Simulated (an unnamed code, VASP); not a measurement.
# Mn3Sn: VASP beside the unnamed code

File INCAR:

```
PREC     = Accurate       # precision mode
ENCUT    = 520            # plane-wave cutoff, eV
EDIFF    = 1E-7           # SCF threshold, eV
ISMEAR   = 0              # smearing method
SIGMA    = 0.05           # smearing width, eV
LREAL    = F              # projectors in reciprocal space
LASPH    = T              # aspherical terms in the spheres
NELM     = 150            # most SCF steps
ALGO     = Normal         # electronic algorithm
ISIF     = 2              # what is computed and relaxed
LWAVE    = F              # write WAVECAR
LCHARG   = T              # write CHGCAR
ISPIN    = 2              # spin polarisation
MAGMOM   = 3.5 -3.5 3.5 -3.5 3.5 -3.5 0 0 # initial moments
LORBIT   = 11             # projections on sites
LMAXMIX  = 4              # l up to which the mixer works
GGA      = PE             # functional
LVHAR    = T            
NBANDS   = 67             # bands
KPAR     = 2
```

File KPOINTS:

```
regular mesh
0
Gamma
  8 8 8
```

POSCAR

```
Mn3Sn
1.0
    5.5832669247      0.0000000000      0.0000000000
   -2.7916334624      4.8352509929      0.0000000000
    0.0000000000      0.0000000000      4.4779350426
Mn Sn
6 2
Direct
    0.8389627558      0.6779255116      0.2500000000
    0.1610372442      0.8389627558      0.7500000000
    0.3220744884      0.1610372442      0.2500000000
    0.1610372442      0.3220744884      0.7500000000
    0.8389627558      0.1610372442      0.2500000000
    0.6779255116      0.8389627558      0.7500000000
    0.3333333333      0.6666666667      0.2500000000
    0.6666666667      0.3333333333      0.7500000000
```

Input for the unnamed code:

```yaml
crystal:
  lattice:
    - [5.5832669247, 0.0, 0.0]
    - [-2.7916334624, 4.8352509929, 0.0]
    - [0.0, 0.0, 4.4779350426]
  atoms:
    - { symbol: Mn, position: [0.8389627558, 0.6779255116, 0.25], spin: 3.5 }
    - { symbol: Mn, position: [0.1610372442, 0.8389627558, 0.75], spin: -3.5 }
    - { symbol: Mn, position: [0.3220744884, 0.1610372442, 0.25], spin: 3.5 }
    - { symbol: Mn, position: [0.1610372442, 0.3220744884, 0.75], spin: -3.5 }
    - { symbol: Mn, position: [0.8389627558, 0.1610372442, 0.25], spin: 3.5 }
    - { symbol: Mn, position: [0.6779255116, 0.8389627558, 0.75], spin: -3.5 }
    - { symbol: Sn, position: [0.3333333333, 0.6666666667, 0.25] }
    - { symbol: Sn, position: [0.6666666667, 0.3333333333, 0.75] }
basis:
  ecutwfc: 420
  ecutrho_ratio: 4
kpoints:
  mp_grid: { grid: [8, 8, 8] }
hamiltonian:
  xc: pbe
scf:
  occupations: { method: gaussian, width: 0.05 }
  lower_state_search: "off"
output:
  forces: true
  stress: true
  eigenvalues: true
  populations: true
magnetization:
  spin_polarized: true
```

Alike in both runs: task single point; functional PBE; k mesh 8 × 8 × 8; occupations gaussian, width 0.05 eV; collinear spin.

```csv
,VASP,unnamed code
version,VASP 6.6.1,unnamed code
potentials or method,"VASP PAW PBE potentials, release 64 (Mn_pv, Sn_d)","scalar-relativistic, plane waves, PAW"
plane-wave cutoff (eV),520,420
valence electrons in the cell,106,118
```

|  | VASP | unnamed code | unnamed code less VASP |
| --- | --- | --- | --- |
| gap on the k mesh at the Fermi level (eV) | none | none | - |
| pressure (GPa) | -8.3 | -8.6 | -0.27 |
| traceless stress, the component that is largest in VASP (GPa) | 3.76 | 3.77 | +0.008 |
| rms of the force components (eV/Å) | 0.241 | 0.248 | +0.0076 |
| net moment per atom (μB) | 0.00 | 0.00 | 0.000 |
| size of the moment on the site where the two differ most (μB) | 2.41 | 2.39 | -0.019 |

Site moments also hang on the region over which each program counts them. Atom by atom the forces differ by 0.008 eV/Å (rms over components). A gap of «none» marks a metal or a gap that the smearing closes. VASP's potentials hold 106 valence electrons a cell and the unnamed code's 118, so a difference there can come from the potentials and not from the codes.

Cost of the runs:

|  | VASP | unnamed code |
| --- | --- | --- |
| wall time | not given | 31 s |
| run on | 2 cores (one MPI rank each) | 2 threads |
| processor | Intel Xeon 6975P-C (Granite Rapids) | AMD EPYC 9R45 (Zen 5) |
| launch command | `mpirun -np 2 vasp_std > vasp.out` | `dft run input.yaml --threads 2 --pin off --max-ram 5120MiB --backend cpu --events-out ev --progress --plain --runs-dir out` |

Each time is that of a single run on a host shared with other jobs, which can slow it. A time includes anything else that the run computed. The unnamed code was a development build. These times show the scale of the cost.
